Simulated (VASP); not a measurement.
Crystal: YAl2N3.

```
CELL_PARAMETERS angstrom
5.45955 0.00000 0.00000
-2.72977 4.72811 0.00000
0.00000 0.00000 3.10418
ATOMIC_POSITIONS crystal
Y 0.00000 0.00000 0.00000
Al 0.33333 0.66667 0.00000
Al 0.66667 0.33333 0.00000
N 0.50000 0.00000 0.50000
N 0.50000 0.50000 0.50000
N 0.00000 0.50000 0.50000
```

The cell was generated, and may not be a known phase.

| Property | Result |
| --- | --- |
| Program | VASP 6.6.1 |
| Task | relaxation of cell and atoms |
| Functional | PBE |
| Potentials or basis | VASP PAW PBE potentials, release 64 (Y_sv, Al, N) |
| Cutoff | 600 eV |
| k mesh | 3 × 3 × 4 |
| Occupations | gaussian, width 0.15 eV |
| Spin | no spin polarisation |

At the start: pressure -21.9 GPa; volume 13.35 Å³/atom.

Q: Where does the relaxation end?

A: Over 7 steps the energy falls by 383.5 meV/atom and the volume is 10.92 Å³/atom (-18.3 %); space group P6/mmm (No. 191, to 0.1 Å) before and after.

The path:
| step | energy change (eV) | largest force (eV/Å) | pressure (GPa) | volume (Å³) |
| --- | --- | --- | --- | --- |
| 1 | 0.0000 | 0.0000 | -21.95 | 80.13 |
| 2 | -1.2457 | 0.0000 | 24.17 | 59.81 |
| 3 | -2.2513 | 0.0000 | -2.99 | 66.93 |
| 4 | -2.2538 | 0.0000 | -4.23 | 67.38 |
| 5 | -2.2940 | 0.0000 | 2.29 | 64.53 |
| 6 | -2.3005 | 0.0000 | 0.43 | 65.28 |
| 7 | -2.3007 | 0.0000 | -0.28 | 65.50 |

Final structure:
```xyz
6
Lattice="5.2903 0.0000 0.0000 -2.6452 4.5816 0.0000 0.0000 0.0000 2.7025" Properties=species:S:1:pos:R:3 pbc="T T T"
Y     0.0000    0.0000    2.7025
Al    0.0000    3.0544    2.7025
Al    2.6452    1.5272    0.0000
N     2.6452    0.0000    1.3512
N     1.3226    2.2908    1.3512
N    -1.3226    2.2908    1.3512
```

Caveat: the k points lie up to 0.58 Å⁻¹ apart in the final cell, too coarse for converged energies and pressures of a metal; the volume moved by over 15 % at a fixed basis, so the end points are rough.

Run time: the PBE cell relaxation behind this (6 atoms in its input) took 4.7 min (wall time) on one MPI rank of Intel Xeon 8481C. Launch command: `mpirun -np 1 vasp_std > vasp.out`. The host was shared with other jobs.
